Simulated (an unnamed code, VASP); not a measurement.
# GaN in VASP and in the unnamed code

The input POSCAR:

```
GaN
1.0
    0.0000000000      2.2489525411      2.2489525411
    2.2489525411      0.0000000000      2.2489525411
    2.2489525411      2.2489525411      0.0000000000
Ga N
1 1
Direct
    0.0000000000      0.0000000000      0.0000000000
    0.2500000000      0.2500000000      0.2500000000
```

The input INCAR.step1:

```
SYSTEM = GaN
ALGO = Normal ; EDIFF = 1E-4
ENCUT = 520 ; GGA = PE
GGA_COMPAT = .False. ; ISMEAR = 0
LASPH = .True. ; LCHARG = .False.
LREAL = .False. ; LSORBIT = .True.
LWAVE = .True. ; MAGMOM = 0 0 0 0 0 0
NBANDS = 30 ; NELM = 150
PREC = Accurate ; SIGMA = 0.01
```

INCAR.step2

```
SYSTEM = GaN
ALGO = Normal ; EDIFF = 1E-6
ENCUT = 520 ; GGA_COMPAT = .False.
ISIF = 2 ; ISMEAR = 0
ISTART = 1 ; LASPH = .True.
LCHARG = .False. ; LMIXTAU = .True.
LORBIT = 11 ; LORBMOM = .True.
LREAL = .False. ; LSORBIT = .True.
LWAVE = .False. ; MAGMOM = 0 0 0 0 0 0
METAGGA = R2SCAN ; NBANDS = 30
NELM = 150 ; PREC = Accurate
SIGMA = 0.01
```

Contents of KPOINTS:

```
k-points
0
Gamma
  10 10 10
  0 0 0
```

Input for the unnamed code:

```yaml
crystal:
  lattice:
    - [0.0, 2.2489525411, 2.2489525411]
    - [2.2489525411, 0.0, 2.2489525411]
    - [2.2489525411, 2.2489525411, 0.0]
  atoms:
    - { symbol: Ga, position: [0.0, 0.0, 0.0] }
    - { symbol: "N", position: [0.25, 0.25, 0.25] }
kpoints:
  mp_grid: { grid: [10, 10, 10] }
  band_path:
    path:
      - [0.0, 0.0, 0.0]
      - [-0.5, -0.5, 0.0]
      - [-0.375, -0.375, 0.25]
      - [-0.375, 0.0, 0.375]
      - [0.0, 0.0, 0.5]
      - [-0.5, -0.25, 0.25]
    npoints: 1
hamiltonian:
  xc: r2scan
scf:
  occupations: { method: fixed }
  n_extra_bands: 8
magnetization:
  noncollinear: true
  spin_orbit: true
output:
  forces: true
  stress: true
  eigenvalues: true
```

Alike in both runs: task single point; functional r2SCAN; k mesh 10 × 10 × 10; non-collinear spin, spin-orbit coupling.

```csv
,VASP,unnamed code
version,VASP 6.6.1,unnamed code
potentials or method,"VASP PAW PBE potentials, release 64 (Ga_d, N)","plane waves, PAW"
plane-wave cutoff (eV),520,500
occupations,"gaussian, width 0.01 eV",fixed
valence electrons in the cell,18,18
```

```tsv
	VASP	unnamed code	unnamed code less VASP
pressure (GPa)	1.1	0.0	-1.14
```

VASP's potentials were made for PBE, not for r2SCAN.

Cost of the runs:

|  | VASP | unnamed code |
| --- | --- | --- |
| wall time | not given | 4.1 s |
| run on | 1 core | 2 threads |
| processor | Intel Xeon 8259CL | AMD EPYC 7R13 (Zen 3) |
| GPUs | none | 1 NVIDIA H100 GPU |
| launch command | `mpirun -np 1 vasp_ncl > vasp.out` | not recorded |

Each run was timed once on a shared host, so it is rough. A time includes anything else that the run computed. The unnamed code was a development build. These times show the scale of the cost.
